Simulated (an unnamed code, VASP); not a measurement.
# LaZr2O2 in VASP and in the unnamed code

```
CELL_PARAMETERS angstrom
1.68612 -2.91909 -0.00029
-5.06256 -2.92152 -0.00095
-0.00018 1.94525 -8.34229
ATOMIC_POSITIONS crystal
La 0.50004 0.50000 0.00005
La 0.99997 0.00004 0.99996
Zr 0.82587 0.60862 0.65203
Zr 0.32593 0.10860 0.65204
Zr 0.67412 0.89138 0.34798
Zr 0.17413 0.39134 0.34797
O 0.39867 0.79931 0.79720
O 0.89860 0.29942 0.79718
O 0.10133 0.70068 0.20279
O 0.60135 0.20060 0.20279
```

Change from the starting cell: cell x2, atoms moved at random (sigma 0.05 Å) and cell strained at random (1.5 %), then relaxed without symmetry.

Alike in both runs: functional PBE; k mesh 6 × 4 × 6; occupations gaussian, width 0.2 eV; no spin polarisation.

The unnamed code relaxed the structure, and its values are those at the end. VASP's run is a single point on that final structure, the one shown.

```csv
,VASP,unnamed code
version,VASP 6.6.1,unnamed code
potentials or method,"VASP PAW PBE potentials, release 64 (La, Zr_sv, O)","scalar-relativistic, plane waves, PAW"
plane-wave cutoff (eV),520,420
valence electrons in the cell,94,94
```

VASP gave:

| Property | Result |
| --- | --- |
| gap on the k mesh at the Fermi level (eV) | none |
| pressure (GPa) | -0.1 |
| rms of the force components (eV/Å) | 0.013 |

**Question.** Which values does the unnamed code return?

**Answer.** gap on the k mesh at the Fermi level (eV): none; pressure (GPa): -0.1; rms of the force components (eV/Å): 0.006.

A gap of «none» marks a metal or a gap that the smearing closes.

Spin-orbit coupling is off throughout.

Time and hardware:

|  | VASP | unnamed code |
| --- | --- | --- |
| wall time | not given | 221 s |
| run on | 1 core | 1 thread |
| processor | Intel Xeon 6975P-C (Granite Rapids) | Intel Xeon 6975P-C (Granite Rapids) |
| launch command | `mpirun -np 1 vasp_std > vasp.out` | `dft run input.yaml --threads 1 --pin off --max-ram 2560MiB --backend cpu --events-out ev --progress --plain --runs-dir out` |

Each run was timed once on a host shared with other jobs, which can slow it. The unnamed code's time covers its whole relaxation, of 5 steps. The unnamed code was a development build. These times show the scale of the cost.
